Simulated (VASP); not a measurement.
# AgI (F-43m) in VASP: further runs

The runs below take AgI through single point, with PBE.

Everything below comes from runs of VASP 6.6.1. Logs are shortened: lines on timing, memory, paths and dates and some standing lists are left out, and cuts for length are marked.

### 1 The cell of the first run

Symmetry: F-43m, No. 216, cubic system. The conventional cell has a = 6.386 Å, b = 6.386 Å, c = 6.386 Å, α = 90.00°, β = 90.00°, γ = 90.00°. I (site symmetry -43m) has 4 Ag at 2.77 Å within 3.6 Å. Within 3.6 Å of Ag (site symmetry -43m) lie 4 I at 2.77 Å.

### 2 Single point, PBE (volume scaled by 0.96)

INCAR

```
SYSTEM = AgI
  PREC = Accurate
  ENCUT = 500
  EDIFF = 1E-6
  ISMEAR = -1
  SIGMA = 0.05
  LREAL = .False.
  LASPH = .True.
  NELM = 120
  ALGO = Normal
  ISIF = 2
  LWAVE = .False.
  LCHARG = .False.
  GGA = PE
  NBANDS = 16
  GGA_COMPAT = .False.
```

KPOINTS

```
regular mesh
0
Gamma
  7 7 7
  0 0 0
```

POSCAR

```
AgI
1.0
    0.0000000000      3.1927581514      3.1927581514
    3.1927581514      0.0000000000      3.1927581514
    3.1927581514      3.1927581514      0.0000000000
I Ag
1 1
Direct
    0.7500000000      0.7500000000      0.7500000000
    0.0000000000      0.0000000000      0.0000000000
```

Potentials or basis: VASP PAW PBE potentials, release 64 (I, Ag).

On the command line:

```
cat potpaw_PBE.64/I/POTCAR potpaw_PBE.64/Ag/POTCAR > POTCAR
mpirun -np 1 vasp_std > vasp.out
```

OUTCAR:

```text
SYSTEM = AgI
   PREC = Accurate
   ENCUT = 500
   EDIFF = 1E-6
   ISMEAR = -1
   LREAL = .False.
   LASPH = .True.
   NELM = 120
   ISIF = 2
   GGA = PE

 ion  position               nearest neighbor table
   1  0.750  0.750  0.750-   2 2.77   2 2.77   2 2.77   2 2.77
   2  0.000  0.000  0.000-   1 2.77   1 2.77   1 2.77   1 2.77

  LATTYP: Found a face centered cubic cell.
 ALAT       =     6.3855163028

  Lattice vectors:

 A1 = (   0.0000000000,   3.1927581514,   3.1927581514)
 A2 = (   3.1927581514,   0.0000000000,   3.1927581514)
 A3 = (   3.1927581514,   3.1927581514,   0.0000000000)

Analysis of symmetry for initial positions (statically):
=====================================================================
 Subroutine PRICEL returns:
 Original cell was already a primitive cell.

 Routine SETGRP: Setting up the symmetry group for a
 face centered cubic supercell.

 Subroutine GETGRP returns: Found 24 space group operations
 (whereof 24 operations were pure point group operations)
 out of a pool of 48 trial point group operations.

The static configuration has the point symmetry T_d .

Analysis of symmetry for dynamics (positions and initial velocities):
=====================================================================
 Subroutine PRICEL returns:
 Original cell was already a primitive cell.

 Routine SETGRP: Setting up the symmetry group for a
 face centered cubic supercell.

 Subroutine GETGRP returns: Found 24 space group operations
 (whereof 24 operations were pure point group operations)
 out of a pool of 48 trial point group operations.

The dynamic configuration has the point symmetry T_d .

 Subroutine INISYM returns: Found 24 space group operations
 (whereof 24 operations are pure point group operations),
 and found     1 'primitive' translations

----------------------------------------------------------------------------------------

                                     Primitive cell

  volume of cell :      65.0921

  direct lattice vectors                    reciprocal lattice vectors
     0.000000000  3.192758151  3.192758151    -0.156604408  0.156604408  0.156604408
     3.192758151  0.000000000  3.192758151     0.156604408 -0.156604408  0.156604408
     3.192758151  3.192758151  0.000000000     0.156604408  0.156604408 -0.156604408

  length of vectors
     4.515241879  4.515241879  4.515241879     0.271246791  0.271246791  0.271246791

  position of ions in fractional coordinates (direct lattice)
     0.750000000  0.750000000  0.750000000
     0.000000000  0.000000000  0.000000000

  ion indices of the primitive-cell ions
   primitive index   ion index
                 1           1
                 2           2

----------------------------------------------------------------------------------------

 KPOINTS: regular mesh

Automatic generation of k-mesh.
 Grid dimensions read from file:
 generate k-points for:    7    7    7

 Generating k-lattice:

  Cartesian coordinates                     Fractional coordinates (reciprocal lattice)
    -0.022372058  0.022372058  0.022372058     0.142857143  0.000000000  0.000000000
     0.022372058 -0.022372058  0.022372058     0.000000000  0.142857143  0.000000000
     0.022372058  0.022372058 -0.022372058     0.000000000  0.000000000  0.142857143

  Length of vectors
     0.038749542  0.038749542  0.038749542

  Shift w.r.t. Gamma in fractional coordinates (k-lattice)
     0.000000000  0.000000000  0.000000000

 Subroutine IBZKPT returns following result:
 ===========================================

 Found     20 irreducible k-points:

 Following reciprocal coordinates:
            Coordinates               Weight
  0.000000  0.000000  0.000000      1.000000
  0.142857  0.000000  0.000000      8.000000
  0.285714  0.000000  0.000000      8.000000
  0.428571  0.000000  0.000000      8.000000
  0.142857  0.142857  0.000000      6.000000
  0.285714  0.142857  0.000000     24.000000
[... 12 lines left out ...]
 -0.428571  0.428571  0.142857     24.000000
 -0.285714  0.428571  0.142857     24.000000
   k-points           NKPTS =     20   k-points in BZ     NKDIM =     20   number of bands    NBANDS=     16
   number of dos      NEDOS =    301   number of ions     NIONS =      2
   total plane-waves  NPLWV =  46656
   dimension x,y,z NGX =    36 NGY =   36 NGZ =   36
   dimension x,y,z NGXF=    72 NGYF=   72 NGZF=   72
   ions per type =               1   1
   NGX,Y,Z   is equivalent  to a cutoff of  13.25, 13.25, 13.25 a.u.
   NGXF,Y,Z  is equivalent  to a cutoff of  26.51, 26.51, 26.51 a.u.
 SYSTEM =  AgI
   PREC   = accura    normal or accurate (medium, high low for compatibility)
   ISTART =      0    job   : 0-new  1-cont  2-samecut
   ICHARG =      2    charge: 1-file 2-atom 10-const
   ISPIN  =      1    spin polarized calculation?
   LNONCOLLINEAR =      F non collinear calculations
   LSORBIT =      F    spin-orbit coupling
   LASPH  =      T    aspherical Exc in radial PAW
   ENCUT  =  500.0 eV  36.75 Ry    6.06 a.u.   8.23  8.23  8.23*2*pi/ulx,y,z
   NELM   =    120;   NELMIN=  2; NELMDL= -5     # of ELM steps
   EDIFF  = 0.1E-05   stopping-criterion for ELM
   LREAL  =      F    real-space projection
   EDIFFG = 0.1E-04   stopping-criterion for IOM
   NSW    =      0    number of steps for IOM
   IBRION =     -1    ionic relax: 0-MD 1-quasi-New 2-CG
   NFREE  =      0    steps in history (QN), initial steepest desc. (CG)
   ISIF   =      2    stress and relaxation
   ISYM   =      2    0-nonsym 1-usesym 2-fastsym
   POTIM  = 0.5000    time-step for ionic-motion
   TEBEG  =    0.0;   TEEND  =   0.0 temperature during run
   PSTRESS=    0.0 pullay stress
   NELECT =      18.0000    total number of electrons
   NUPDOWN=      -1.0000    fix difference up-down
   EMIN   =  10.00;   EMAX   =-10.00  energy-range for DOS
   EFERMI =   0.00;   METHOD = LEGACY
   ISMEAR =    -1;   SIGMA  =   0.05  broadening in eV -4-tet -1-fermi 0-gaus
   EFERMI_NEDOS =   21; number of points for ismear=-14 and -15
   IALGO  =     38    algorithm
   IMIX   =      4    mixing-type and parameters
     AMIX     =   0.40;   BMIX     =  1.00
     AMIX_MAG =   1.60;   BMIX_MAG =  1.00
  volume/ion in A,a.u.               =      32.55       219.63
  Fermi-wavevector in a.u.,A,eV,Ry     =   1.066571  2.015526 15.477621  1.137573
  Thomas-Fermi vector in A             =   2.202159
   LORBIT       =      0    0 simple, 1 ext, 2 COOP (PROOUT), +10 PAW based schemes
   GGA     = PE    functional components
   LHFCALC =     F    Hartree Fock is set to
   AEXX    =    0.0000 exact exchange contribution
   IVDW    =     0    specifies the selected vdW correction
   LEPSILON=     F    determine dielectric tensor
   LRPA    =     F    only Hartree local field effects (RPA)
 non-spin polarized calculation
  energy-cutoff  :      500.00
  volume of cell :       65.09
 maximum number of plane-waves:      1673
 NGX is ok and might be reduce to    36
   NGX = 17   NGY = 17   NGZ = 17

 number of electron      18.0000000 magnetization

 Free energy of the ion-electron system (eV)
  ---------------------------------------------------
  ext. energy  EPLUGINS =         0.00000000
  ---------------------------------------------------
  free energy    TOTEN  =        -4.71017767 eV

  energy without entropy =       -4.71017764  energy(sigma->0) =       -4.71017766

 E-fermi :   4.4243     XC(G=0):  -8.6669

 val. band max:        3.7193262460   @ k =   0.0000   0.0000   0.0000
 cond. band min:       5.0627600277   @ k =   0.0000   0.0000   0.0000
 fundamental gap:      1.3434337816
 Fermi energy:         4.4243474286

 k-point     1 :       0.0000    0.0000    0.0000
  band No.  band energies     occupation
      1      -9.3804      2.00000
      2      -0.8191      2.00000
      3      -0.8191      2.00000
      4      -0.8191      2.00000
      5       0.4117      2.00000
      6       0.4117      2.00000
[... 8 lines left out ...]
     15      13.8079      0.00000
     16      13.8079      0.00000

 k-point     2 :       0.1429    0.0000    0.0000
  band No.  band energies     occupation
      1      -9.3206      2.00000
      2      -0.8522      2.00000
      3      -0.7817      2.00000
      4      -0.7817      2.00000
      5       0.4065      2.00000
      6       0.4065      2.00000
[... 8 lines left out ...]
     15      13.0925      0.00000
     16      13.3946      0.00000

 k-point     3 :       0.2857    0.0000    0.0000
  band No.  band energies     occupation
      1      -9.1809      2.00000
      2      -0.8735      2.00000
      3      -0.7012      2.00000
      4      -0.7012      2.00000
      5       0.4115      2.00000
      6       0.4115      2.00000
[... 8 lines left out ...]
     15      13.0800      0.00000
     16      13.0800      0.00000

 k-point     4 :       0.4286    0.0000    0.0000
  band No.  band energies     occupation
      1      -9.0631      2.00000
      2      -0.7875      2.00000
      3      -0.6428      2.00000
      4      -0.6428      2.00000
      5       0.4387      2.00000
      6       0.4387      2.00000
[... 8 lines left out ...]
     15      14.1993      0.00000
     16      14.1993      0.00000
[... 248 lines left out ...]
 k-point    18 :      -0.4286    0.2857    0.1429
  band No.  band energies     occupation
      1      -8.9914      2.00000
      2      -0.7725      2.00000
      3      -0.6062      2.00000
      4      -0.4225      2.00000
      5       0.3944      2.00000
      6       0.4444      2.00000
[... 8 lines left out ...]
     15      14.4009      0.00000
     16      15.4157      0.00000

 k-point    19 :      -0.4286    0.4286    0.1429
  band No.  band energies     occupation
      1      -8.9532      2.00000
      2      -0.9652      2.00000
      3      -0.4222      2.00000
      4      -0.3068      2.00000
      5       0.4423      2.00000
      6       0.5158      2.00000
[... 8 lines left out ...]
     15      15.1384      0.00000
     16      15.5036      0.00000

 k-point    20 :      -0.2857    0.4286    0.1429
  band No.  band energies     occupation
      1      -8.9429      2.00000
      2      -0.7914      2.00000
      3      -0.5128      2.00000
      4      -0.2811      2.00000
      5       0.3373      2.00000
      6       0.5434      2.00000
[... 8 lines left out ...]
     15      14.5051      0.00000
     16      16.2969      0.00000

------------------------ aborting loop because EDIFF is reached ----------------------------------------

  FORCE on cell =-STRESS in cart. coord.  units (eV):
  Direction    XX          YY          ZZ          XY          YZ          ZX
  --------------------------------------------------------------------------------------
  -------------------------------------------------------------------------------------
  Total        1.5702283      1.5702283      1.5702283      0.0000000      0.0000000     -0.0000000
  in kB       38.6496286     38.6496286     38.6496286      0.0000000      0.0000000     -0.0000000
  external PRESSURE =      38.6496286 kB  Pullay stress =       0.0000000 kB

 VOLUME and BASIS-vectors are now :
 -----------------------------------------------------------------------------
  energy-cutoff  :      500.00
  volume of cell :       65.09
      direct lattice vectors                 reciprocal lattice vectors
     0.000000000  3.192758151  3.192758151    -0.156604408  0.156604408  0.156604408
     3.192758151  0.000000000  3.192758151     0.156604408 -0.156604408  0.156604408
     3.192758151  3.192758151  0.000000000     0.156604408  0.156604408 -0.156604408

 POSITION                                       TOTAL-FORCE (eV/Angst)
 -----------------------------------------------------------------------------------
      4.78914      4.78914      4.78914        -0.000000     -0.000000     -0.000000
      0.00000      0.00000      0.00000         0.000000      0.000000      0.000000
 -----------------------------------------------------------------------------------
    total drift:                               -0.000000     -0.000000      0.000000

  FREE ENERGIE OF THE ION-ELECTRON SYSTEM (eV)
  ---------------------------------------------------
  free  energy   TOTEN  =        -4.7101776678 eV

  energy  without entropy=       -4.7101776433  energy(sigma->0) =       -4.71017766
```

Wall time 30 s (1 thread of Intel Xeon 8259CL, shared host); peak memory 0.21 GiB.

What came out:

| Item | Value |
| --- | --- |
| Free energy | -4.7102 eV |
| Pressure | 3.9 GPa |
| Band gap on the k mesh | 1.34 eV, direct |

Caveat: spin-orbit coupling is left out, which moves the levels of the heavy elements.

### 3 Single point, PBE (volume scaled by 0.98)

INCAR

```
  ALGO = Normal
  EDIFF = 1E-6
  ENCUT = 500
  GGA = PE
  GGA_COMPAT = F
  ISIF = 2
  ISMEAR = -1
  LASPH = T
  LCHARG = T
  LELF = T
  LREAL = F
  LVHAR = T
  LWAVE = F
  NBANDS = 16
  NELM = 120
  PREC = Accurate
  SIGMA = 0.05
```

KPOINTS

```
k-points
0
Gamma
  7 7 7
```

POSCAR

```
AgI
1.0
    0.0000000000      3.2147778690      3.2147778690
    3.2147778690      0.0000000000      3.2147778690
    3.2147778690      3.2147778690      0.0000000000
I Ag
1 1
Direct
    0.7500000000      0.7500000000      0.7500000000
    0.0000000000      0.0000000000      0.0000000000
```

Potentials or basis: VASP PAW PBE potentials, release 64 (I, Ag).

On the command line:

```
cat potpaw_PBE.64/I/POTCAR potpaw_PBE.64/Ag/POTCAR > POTCAR
mpirun -np 1 vasp_std > vasp.out
```

Run time: 33 s. Hardware: 1 thread of Intel Xeon 8259CL, shared host; peak memory 0.21 GiB.

Results (log left out):

```
Free energy            : -4.7391 eV
Pressure               : 3.0 GPa
Band gap on the k mesh : 1.34 eV, direct
```

Levels at points of the mesh, in eV from the valence-band top:
| k point | band 5 | band 6 | band 7 | band 8 | band 9 | band 10 | band 11 | band 12 | band 13 | band 14 |
| --- | --- | --- | --- | --- | --- | --- | --- | --- | --- | --- |
| (0.00, 0.00, 0.00) | -3.21 | -3.21 | 0.00 | 0.00 | 0.00 | 1.34 | 5.70 | 5.70 | 5.70 | 8.96 |

Caveat: spin-orbit coupling is left out, which moves the levels of the heavy elements.

### 4 Single point, PBE (volume scaled by 1.02)

INCAR

```
SYSTEM = AgI
ALGO = Normal ; EDIFF = 1E-6
ENCUT = 500 ; GGA = PE
GGA_COMPAT = .FALSE. ; ISIF = 2
ISMEAR = -1 ; LASPH = .TRUE.
LCHARG = .TRUE. ; LELF = .TRUE.
LREAL = .FALSE. ; LVHAR = .TRUE.
LWAVE = .FALSE. ; NBANDS = 16
NELM = 120 ; PREC = Accurate
SIGMA = 0.05
```

KPOINTS

```
k-points
0
G
  7 7 7
  0 0 0
```

POSCAR

```
AgI
1.0
    0.0000000000      3.2579343995      3.2579343995
    3.2579343995      0.0000000000      3.2579343995
    3.2579343995      3.2579343995      0.0000000000
I Ag
1 1
Direct
    0.7500000000      0.7500000000      0.7500000000
    0.0000000000      0.0000000000      0.0000000000
```

Potentials or basis: VASP PAW PBE potentials, release 64 (I, Ag).

On the command line:

```
cat potpaw_PBE.64/I/POTCAR potpaw_PBE.64/Ag/POTCAR > POTCAR
mpirun -np 1 vasp_std > vasp.out
```

OUTCAR:

```text
SYSTEM = AgI
   EDIFF = 1E-6
   ENCUT = 500
   GGA = PE
   ISIF = 2
   ISMEAR = -1
   LASPH = .TRUE.
   LREAL = .FALSE.
   NELM = 120
   PREC = Accurate

 ion  position               nearest neighbor table
   1  0.750  0.750  0.750-   2 2.82   2 2.82   2 2.82   2 2.82
   2  0.000  0.000  0.000-   1 2.82   1 2.82   1 2.82   1 2.82

  LATTYP: Found a face centered cubic cell.
 ALAT       =     6.5158687990

  Lattice vectors:

 A1 = (   0.0000000000,   3.2579343995,   3.2579343995)
[... 559 lines left out ...]
------------------------ aborting loop because EDIFF is reached ----------------------------------------

  FORCE on cell =-STRESS in cart. coord.  units (eV):
  Direction    XX          YY          ZZ          XY          YZ          ZX
  --------------------------------------------------------------------------------------
  -------------------------------------------------------------------------------------
  Total        0.6398358      0.6398358      0.6398358      0.0000000      0.0000000     -0.0000000
  in kB       14.8225221     14.8225221     14.8225221      0.0000000      0.0000000     -0.0000000
  external PRESSURE =      14.8225221 kB  Pullay stress =       0.0000000 kB

 VOLUME and BASIS-vectors are now :
 -----------------------------------------------------------------------------
  energy-cutoff  :      500.00
  volume of cell :       69.16
      direct lattice vectors                 reciprocal lattice vectors
     0.000000000  3.257934399  3.257934399    -0.153471476  0.153471476  0.153471476
     3.257934399  0.000000000  3.257934399     0.153471476 -0.153471476  0.153471476
     3.257934399  3.257934399  0.000000000     0.153471476  0.153471476 -0.153471476

 POSITION                                       TOTAL-FORCE (eV/Angst)
 -----------------------------------------------------------------------------------
      4.88690      4.88690      4.88690        -0.000000     -0.000000      0.000000
      0.00000      0.00000      0.00000         0.000000      0.000000     -0.000000
 -----------------------------------------------------------------------------------
    total drift:                                0.000000      0.000000      0.000000

  FREE ENERGIE OF THE ION-ELECTRON SYSTEM (eV)
  ---------------------------------------------------
  free  energy   TOTEN  =        -4.7763540056 eV

  energy  without entropy=       -4.7763539794  energy(sigma->0) =       -4.77635399
```

stdout:

```text
POSCAR found type information on POSCAR I Ag
 POSCAR found :  2 types and       2 ions
 scaLAPACK will be used
 LDA part: xc-table for (Slater+PW92), standard interpolation
 POSCAR, INCAR and KPOINTS ok, starting setup
 FFT: planning ... GRIDC
 FFT: planning ... GRID_SOFT
 FFT: planning ... GRID
 WAVECAR not read
 entering main loop
```

Run time: 29 s. Hardware: 1 thread of Intel Xeon 8259CL, shared host; peak memory 0.21 GiB.

Results:

```yaml
Free_energy: -4.7764 eV
Pressure: 1.5 GPa
Band_gap_on_the_k_mesh: 1.34 eV, direct
```

Levels at points of the mesh, in eV from the valence-band top:
```tsv
k point	band 6	band 7	band 8	band 9	band 10	band 11	band 12	band 13
(0.00, 0.00, 0.00)	-3.03	0.00	0.00	0.00	1.34	5.77	5.77	5.77
```

Caveat: spin-orbit coupling is left out, which moves the levels of the heavy elements.

[end of part 1 of 2]
